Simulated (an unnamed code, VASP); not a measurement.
## GaN: VASP beside the unnamed code

```
CELL_PARAMETERS angstrom
3.18169 0.00000 0.00000
-1.59085 2.75543 0.00000
0.00000 0.00000 10.37729
ATOMIC_POSITIONS crystal
Ga 0.00000 0.00000 0.99964
Ga 0.33333 0.66667 0.24993
Ga 0.00000 0.00000 0.49964
Ga 0.66667 0.33333 0.74993
N 0.00000 0.00000 0.18764
N 0.33333 0.66667 0.43779
N 0.00000 0.00000 0.68764
N 0.66667 0.33333 0.93779
```

Alike in both runs: task single point; functional r2SCAN; k mesh 12 × 12 × 4; no spin polarisation.

|  | VASP | unnamed code |
| --- | --- | --- |
| version | VASP 6.6.1 | unnamed code |
| potentials or method | VASP PAW PBE potentials, release 64 (Ga_d, N) | plane waves, PAW |
| plane-wave cutoff (eV) | 520 | 500 |
| occupations | gaussian, width 0.01 eV | fixed |
| valence electrons in the cell | 72 | 72 |

|  | VASP | unnamed code | unnamed code less VASP |
| --- | --- | --- | --- |
| gap on the k mesh at the Fermi level (eV) | 2.25 | 2.26 | +0.008 |
| pressure (GPa) | 1.1 | 0.0 | -1.09 |
| traceless stress, the component that is largest in VASP (GPa) | -0.06 | 0.01 | +0.070 |
| rms of the force components (eV/Å) | 0.004 | 0.000 | -0.0039 |

VASP's potentials were made for PBE, not for r2SCAN. Atom by atom the forces differ by 0.004 eV/Å (rms over components).

Time and hardware:

|  | VASP | unnamed code |
| --- | --- | --- |
| wall time | not given | 26 s |
| run on | 1 core | 2 threads |
| processor | Intel Xeon 8259CL | Arm Neoverse V2 |
| launch command | `mpirun -np 1 vasp_std > vasp.out` | `dft run input.yaml --threads 2 --pin off --max-ram 3686MiB --backend cpu --events-out ev --progress --plain --runs-dir out` |

Each time is that of a single run on a shared host, so it is rough. A run may also have computed things that aren't shown. The unnamed code was a development build. These times show the scale of the cost.
